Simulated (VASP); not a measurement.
# ZnSe (I-4m2) in VASP: relaxation of the atoms with PBE

Aim: the relaxation of the atoms of ZnSe with PBE.

Everything below comes from runs of VASP 6.6.1. Logs are shortened: lines on timing, memory, paths and dates and some standing lists are left out, and cuts for length are marked.

## 1. The cell of the first run

Symmetry: I-4m2, No. 119, tetragonal system. The conventional cell has a = 4.094 Å, b = 4.094 Å, c = 5.699 Å, α = 90.00°, β = 90.00°, γ = 90.00°. Within 3.3 Å of Zn (site symmetry -4m2) lie 4 Se at 2.49 Å. Se (site symmetry -4m2) has 4 Zn at 2.49 Å within 3.3 Å.

## 2. Relaxation of the atoms, PBE (strained cell)

Contents of INCAR:

```
  PREC = Accurate
  ENCUT = 450
  EDIFF = 1E-7
  ISMEAR = 0
  SIGMA = 0.02
  LREAL = F
  LASPH = T
  NELM = 120
  ALGO = Normal
  ISIF = 2
  LWAVE = F
  LCHARG = F
  GGA = PE
  IBRION = 2
  NSW = 60
  EDIFFG = -0.002
  GGA_COMPAT = F
  NELMIN = 4
```

Contents of KPOINTS:

```
Automatic mesh
0
Gamma
  8 8 8
```

Contents of POSCAR:

```
ZnSe
1.0
    0.0000000000      2.8951306728      2.8492672166
    2.8951306728      0.0000000000      2.8492672166
    2.8951306728      2.8951306728      0.0000000000
Zn Se
1 1
Direct
    0.0000000000      0.0000000000      0.0000000000
    0.2500000000      0.2500000000      0.2500000000
```

Potentials or basis: VASP PAW PBE potentials, release 64 (Zn, Se).

Run with:

```sh
$ cat potpaw_PBE.64/Zn/POTCAR potpaw_PBE.64/Se/POTCAR > POTCAR
$ mpirun -np 1 vasp_std > vasp.out
```

OUTCAR:

```text
PREC = Accurate
   ENCUT = 450
   EDIFF = 1E-7
   ISMEAR = 0
   LREAL = F
   LASPH = T
   NELM = 120
   ISIF = 2
   GGA = PE
   IBRION = 2
   NSW = 60
   EDIFFG = -0.002
   NELMIN = 4

 ion  position               nearest neighbor table
   1  0.000  0.000  0.000-   2 2.49   2 2.49   2 2.49   2 2.49
   2  0.250  0.250  0.250-   1 2.49   1 2.49   1 2.49   1 2.49

  LATTYP: Found a body centered tetragonal cell.
 ALAT       =     4.0943330623
 C/A-ratio  =     1.3918101792

  Lattice vectors:

 A1 = (   0.0000000000,  -2.8951306728,  -2.8492672166)
 A2 = (   0.0000000000,   2.8951306728,  -2.8492672166)
 A3 = (   2.8951306728,   0.0000000000,   2.8492672166)

Analysis of symmetry for initial positions (statically):
=====================================================================
 Subroutine PRICEL returns:
 Original cell was already a primitive cell.

 Routine SETGRP: Setting up the symmetry group for a
 body centered tetragonal supercell.

 Subroutine GETGRP returns: Found  8 space group operations
 (whereof  8 operations were pure point group operations)
 out of a pool of 16 trial point group operations.

The static configuration has the point symmetry D_2d.

Analysis of symmetry for dynamics (positions and initial velocities):
=====================================================================
 Subroutine PRICEL returns:
 Original cell was already a primitive cell.

 Routine SETGRP: Setting up the symmetry group for a
 body centered tetragonal supercell.

 Subroutine GETGRP returns: Found  8 space group operations
 (whereof  8 operations were pure point group operations)
 out of a pool of 16 trial point group operations.

The dynamic configuration has the point symmetry D_2d.

 Subroutine INISYM returns: Found  8 space group operations
 (whereof  8 operations are pure point group operations),
 and found     1 'primitive' translations

----------------------------------------------------------------------------------------

                                     Primitive cell

  volume of cell :      47.7639

  direct lattice vectors                    reciprocal lattice vectors
     0.000000000  2.895130673  2.849267217    -0.172703776  0.172703776  0.175483716
     2.895130673  0.000000000  2.849267217     0.172703776 -0.172703776  0.175483716
     2.895130673  2.895130673  0.000000000     0.172703776  0.172703776 -0.175483716

  length of vectors
     4.062032162  4.062032162  4.094333062     0.300745280  0.300745280  0.300745280

  position of ions in fractional coordinates (direct lattice)
     0.000000000  0.000000000  0.000000000
     0.250000000  0.250000000  0.250000000

  ion indices of the primitive-cell ions
   primitive index   ion index
                 1           1
                 2           2

----------------------------------------------------------------------------------------

 KPOINTS: Automatic mesh

Automatic generation of k-mesh.
 Grid dimensions read from file:
 generate k-points for:    8    8    8

 Generating k-lattice:

  Cartesian coordinates                     Fractional coordinates (reciprocal lattice)
    -0.021587972  0.021587972  0.021935465     0.125000000  0.000000000  0.000000000
     0.021587972 -0.021587972  0.021935465     0.000000000  0.125000000  0.000000000
     0.021587972  0.021587972 -0.021935465    -0.000000000 -0.000000000  0.125000000

  Length of vectors
     0.037593160  0.037593160  0.037593160

  Shift w.r.t. Gamma in fractional coordinates (k-lattice)
     0.000000000  0.000000000  0.000000000

 Subroutine IBZKPT returns following result:
 ===========================================

 Found     59 irreducible k-points:

 Following reciprocal coordinates:
            Coordinates               Weight
  0.000000  0.000000  0.000000      1.000000
  0.125000  0.000000  0.000000      8.000000
  0.250000  0.000000  0.000000      8.000000
  0.375000  0.000000  0.000000      8.000000
  0.500000  0.000000  0.000000      4.000000
  0.125000  0.125000  0.000000      2.000000
[... 16 lines left out ...]
  0.250000  0.000000  0.125000     16.000000
  0.375000  0.000000  0.125000     16.000000
 [... further k-points ...]
   k-points           NKPTS =     59   k-points in BZ     NKDIM =     59   number of bands    NBANDS=     13
   number of dos      NEDOS =    301   number of ions     NIONS =      2
   total plane-waves  NPLWV =  21952
   dimension x,y,z NGX =    28 NGY =   28 NGZ =   28
   dimension x,y,z NGXF=    56 NGYF=   56 NGZF=   56
   ions per type =               1   1
   NGX,Y,Z   is equivalent  to a cutoff of  11.46, 11.46, 11.37 a.u.
   NGXF,Y,Z  is equivalent  to a cutoff of  22.92, 22.92, 22.74 a.u.
 SYSTEM =  unknown system
   PREC   = accura    normal or accurate (medium, high low for compatibility)
   ISTART =      0    job   : 0-new  1-cont  2-samecut
   ICHARG =      2    charge: 1-file 2-atom 10-const
   ISPIN  =      1    spin polarized calculation?
   LNONCOLLINEAR =      F non collinear calculations
   LSORBIT =      F    spin-orbit coupling
   LASPH  =      T    aspherical Exc in radial PAW
   ENCUT  =  450.0 eV  33.07 Ry    5.75 a.u.   7.03  7.03  7.08*2*pi/ulx,y,z
   NELM   =    120;   NELMIN=  4; NELMDL= -5     # of ELM steps
   EDIFF  = 0.1E-06   stopping-criterion for ELM
   LREAL  =      F    real-space projection
   EDIFFG = -.2E-02   stopping-criterion for IOM
   NSW    =     60    number of steps for IOM
   IBRION =      2    ionic relax: 0-MD 1-quasi-New 2-CG
   NFREE  =      1    steps in history (QN), initial steepest desc. (CG)
   ISIF   =      2    stress and relaxation
   ISYM   =      2    0-nonsym 1-usesym 2-fastsym
   POTIM  = 0.5000    time-step for ionic-motion
   TEBEG  =    0.0;   TEEND  =   0.0 temperature during run
   PSTRESS=    0.0 pullay stress
   NELECT =      18.0000    total number of electrons
   NUPDOWN=      -1.0000    fix difference up-down
   EMIN   =  10.00;   EMAX   =-10.00  energy-range for DOS
   EFERMI =   0.00;   METHOD = LEGACY
   ISMEAR =     0;   SIGMA  =   0.02  broadening in eV -4-tet -1-fermi 0-gaus
   EFERMI_NEDOS =   21; number of points for ismear=-14 and -15
   IALGO  =     38    algorithm
   IMIX   =      4    mixing-type and parameters
     AMIX     =   0.40;   BMIX     =  1.00
     AMIX_MAG =   1.60;   BMIX_MAG =  1.00
  volume/ion in A,a.u.               =      23.88       161.16
  Fermi-wavevector in a.u.,A,eV,Ry     =   1.182495  2.234591 19.024937  1.398293
  Thomas-Fermi vector in A             =   2.318748
   LORBIT       =      0    0 simple, 1 ext, 2 COOP (PROOUT), +10 PAW based schemes
   GGA     = PE    functional components
   LHFCALC =     F    Hartree Fock is set to
   AEXX    =    0.0000 exact exchange contribution
   IVDW    =     0    specifies the selected vdW correction
   LEPSILON=     F    determine dielectric tensor
   LRPA    =     F    only Hartree local field effects (RPA)
 conjugate gradient relaxation of ions
 non-spin polarized calculation
 Gauss-broadening in eV      SIGMA  =   0.02
  energy-cutoff  :      450.00
  volume of cell :       47.76
 maximum number of plane-waves:      1046
   NGX = 13   NGY = 13   NGZ = 15

 number of electron      18.0000006 magnetization

 Free energy of the ion-electron system (eV)
  ---------------------------------------------------
  ext. energy  EPLUGINS =         0.00000000
  ---------------------------------------------------
  free energy    TOTEN  =        -6.03015010 eV

  energy without entropy =       -6.03015010  energy(sigma->0) =       -6.03015010

 E-fermi :   1.3344     XC(G=0):  -9.1032

 val. band max:        1.2472977514   @ k =   0.0000   0.0000   0.0000
 cond. band min:       2.3090517232   @ k =   0.0000   0.0000   0.0000
 fundamental gap:      1.0617539718
 Fermi energy:         1.3343609604

 k-point     1 :       0.0000    0.0000    0.0000
  band No.  band energies     occupation
      1     -11.7498      2.00000
      2      -5.1730      2.00000
      3      -5.1730      2.00000
      4      -5.1665      2.00000
      5      -4.8446      2.00000
      6      -4.8429      2.00000
      7       1.1929      2.00000
      8       1.1929      2.00000
      9       1.2473      2.00000
     10       2.3091      0.00000
     11       7.0194      0.00000
     12       7.0275      0.00000
     13       7.0275      0.00000

 k-point     2 :       0.1250    0.0000    0.0000
  band No.  band energies     occupation
      1     -11.6583      2.00000
      2      -5.1625      2.00000
      3      -5.1591      2.00000
      4      -5.1532      2.00000
      5      -4.8454      2.00000
      6      -4.8443      2.00000
      7      -0.0785      2.00000
      8       1.0497      2.00000
      9       1.0951      2.00000
     10       3.3087      0.00000
     11       6.9310      0.00000
     12       7.2607      0.00000
     13       7.2682      0.00000

 k-point     3 :       0.2500    0.0000    0.0000
  band No.  band energies     occupation
      1     -11.4219      2.00000
      2      -5.1286      2.00000
      3      -5.1232      2.00000
      4      -5.1018      2.00000
      5      -4.8438      2.00000
      6      -4.8430      2.00000
      7      -1.7156      2.00000
      8       0.7417      2.00000
      9       0.8056      2.00000
     10       3.8293      0.00000
     11       7.5822      0.00000
     12       7.5989      0.00000
     13       7.7138      0.00000

 k-point     4 :       0.3750    0.0000    0.0000
  band No.  band energies     occupation
      1     -11.1590      2.00000
      2      -5.1043      2.00000
      3      -5.0969      2.00000
      4      -4.9199      2.00000
      5      -4.8356      2.00000
      6      -4.8325      2.00000
      7      -3.0629      2.00000
      8       0.4719      2.00000
      9       0.5521      2.00000
     10       3.7429      0.00000
     11       7.6033      0.00000
     12       7.7089      0.00000
     13       9.0503      0.00000

 k-point     5 :       0.5000    0.0000    0.0000
  band No.  band energies     occupation
      1     -11.0404      2.00000
      2      -5.0966      2.00000
      3      -5.0884      2.00000
      4      -4.8301      2.00000
      5      -4.8253      2.00000
      6      -4.7018      2.00000
      7      -3.7149      2.00000
      8       0.3684      2.00000
      9       0.4549      2.00000
     10       3.6659      0.00000
     11       7.5382      0.00000
     12       7.6601      0.00000
     13       9.6465      0.00000
[... 257 lines left out ...]
 k-point    22 :       0.1250    0.0000    0.1250
  band No.  band energies     occupation
      1     -11.6289      2.00000
      2      -5.1761      2.00000
      3      -5.1464      2.00000
      4      -5.1392      2.00000
      5      -4.8541      2.00000
      6      -4.8373      2.00000
      7      -0.1146      2.00000
      8       0.8138      2.00000
      9       0.8595      2.00000
     10       3.7239      0.00000
     11       6.3135      0.00000
     12       7.6001      0.00000
     13       7.6905      0.00000

 k-point    23 :       0.2500    0.0000    0.1250
  band No.  band energies     occupation
      1     -11.4410      2.00000
      2      -5.1555      2.00000
      3      -5.1116      2.00000
      4      -5.1023      2.00000
      5      -4.8586      2.00000
      6      -4.8320      2.00000
      7      -1.3221      2.00000
      8       0.4760      2.00000
      9       0.5240      2.00000
     10       4.4515      0.00000
     11       6.2356      0.00000
     12       8.0264      0.00000
     13       8.2237      0.00000

 k-point    24 :       0.3750    0.0000    0.1250
  band No.  band energies     occupation
      1     -11.1833      2.00000
      2      -5.1106      2.00000
      3      -5.0800      2.00000
      4      -4.9950      2.00000
      5      -4.8412      2.00000
      6      -4.8257      2.00000
      7      -2.6360      2.00000
      8       0.0808      2.00000
      9       0.2538      2.00000
     10       4.5187      0.00000
     11       6.9310      0.00000
     12       8.2670      0.00000
     13       8.3800      0.00000

 [... further k-points ...]

------------------------ aborting loop because EDIFF is reached ----------------------------------------

  FORCE on cell =-STRESS in cart. coord.  units (eV):
  Direction    XX          YY          ZZ          XY          YZ          ZX
  --------------------------------------------------------------------------------------
  -------------------------------------------------------------------------------------
  Total       -0.2471385     -0.2471385     -0.0871355      0.0000000     -0.0000000     -0.0000000
  in kB       -8.2899425     -8.2899425     -2.9228469      0.0000000     -0.0000000     -0.0000000
  external PRESSURE =      -6.5009106 kB  Pullay stress =       0.0000000 kB

 VOLUME and BASIS-vectors are now :
 -----------------------------------------------------------------------------
  energy-cutoff  :      450.00
  volume of cell :       47.76
      direct lattice vectors                 reciprocal lattice vectors
     0.000000000  2.895130673  2.849267217    -0.172703776  0.172703776  0.175483716
     2.895130673  0.000000000  2.849267217     0.172703776 -0.172703776  0.175483716
     2.895130673  2.895130673  0.000000000     0.172703776  0.172703776 -0.175483716

 POSITION                                       TOTAL-FORCE (eV/Angst)
 -----------------------------------------------------------------------------------
      0.00000      0.00000      0.00000        -0.000000     -0.000000      0.000000
      1.44757      1.44757      1.42463         0.000000      0.000000     -0.000000
 -----------------------------------------------------------------------------------
    total drift:                                0.000000      0.000000     -0.000001

  FREE ENERGIE OF THE ION-ELECTRON SYSTEM (eV)
  ---------------------------------------------------
  free  energy   TOTEN  =        -6.0301501041 eV

  energy  without entropy=       -6.0301501041  energy(sigma->0) =       -6.03015010

 reached required accuracy - stopping structural energy minimisation
```

Run time: 31 s. Hardware: 1 thread of Oxide Virtual Turin-like, shared host; peak memory 0.14 GiB.

What came out:

* Free energy: -6.0302 eV
* Pressure after relaxing: -0.7 GPa
* Band gap on the k mesh: 1.06 eV

Final structure:
```yaml
crystal:
  lattice:
    - [0.00000, 2.89513, 2.84927]
    - [2.89513, 0.00000, 2.84927]
    - [2.89513, 2.89513, 0.00000]
  atoms:
    - { symbol: Zn, position: [0.00000, 0.00000, 0.00000] }
    - { symbol: Se, position: [0.25000, 0.25000, 0.25000] }
```

Caveat: the cell differs from its parent crystal (strained cell).
